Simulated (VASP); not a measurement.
**PtSe: single point with PBE+U**

Crystal: PtSe.

```
Pt Se
1.0
     0.00000    3.03745    3.03745
     3.03745    0.00000    3.03745
     3.03745    3.03745    0.00000
Pt Se
1 1
Direct
  0.00000 0.00000 0.00000
  0.25000 0.25000 0.25000
```

```yaml
Program: VASP 6.6.1
Task: single point
Functional: PBE
Potentials_or_basis: VASP PAW PBE potentials, release 64 (Pt, Se)
Cutoff: 500 eV
k_mesh: 5 × 5 × 5
Occupations: gaussian, width 0.05 eV
Spin: collinear spin
Starting_moments: "[0.1, 0.05] μB"
Hubbard_terms: Pt d U = 7.0 eV, J = 0.9 eV
Dipole_correction: no
LDAUTYPE: 1
Hund's_J: 0.9
Second_try: not_converged
Further_INCAR_settings: ALGO = All; EDIFF = 1e-06; NBANDS = 19
```

```
Pressure                                              : -12.1 GPa
Net moment                                            : 0.88 μB per cell
Site moments                                          : Pt +0.57; Se +0.20 μB
Valence electrons inside the program's atomic spheres : Pt 9.42; Se 3.63
```

Levels at points of the mesh, in eV from the Fermi level:
Spin up:
```
           k point  band 4  band 5  band 6  band 7  band 8  band 9  band 10  band 11  band 12  band 13
(0.00, 0.00, 0.00)   -5.02   -3.32   -3.32    1.00    1.34    1.34     1.34     7.24     7.24     7.24
```
Spin down:
```csv
k point,band 4,band 5,band 6,band 7,band 8,band 9,band 10,band 11
"(0.00, 0.00, 0.00)",-4.06,-3.07,-3.07,1.21,2.10,2.10,2.10,7.42
```

Eigenvalues of the final occupation matrices:
```csv
site,spin,trace,eigenvalues
site 1 d,1,4.60,0.91 0.91 0.91 0.94 0.94
site 1 d,2,4.09,0.75 0.75 0.75 0.91 0.91
```

Wall time 28 s on 4 MPI ranks on Intel(R) Xeon(R) 6975P-C (Granite Rapids), on a shared host, peak memory 0.2 GiB a rank.

Caveat: the cell stands under tension; spin-orbit coupling is left out, which moves the levels of the heavy elements.
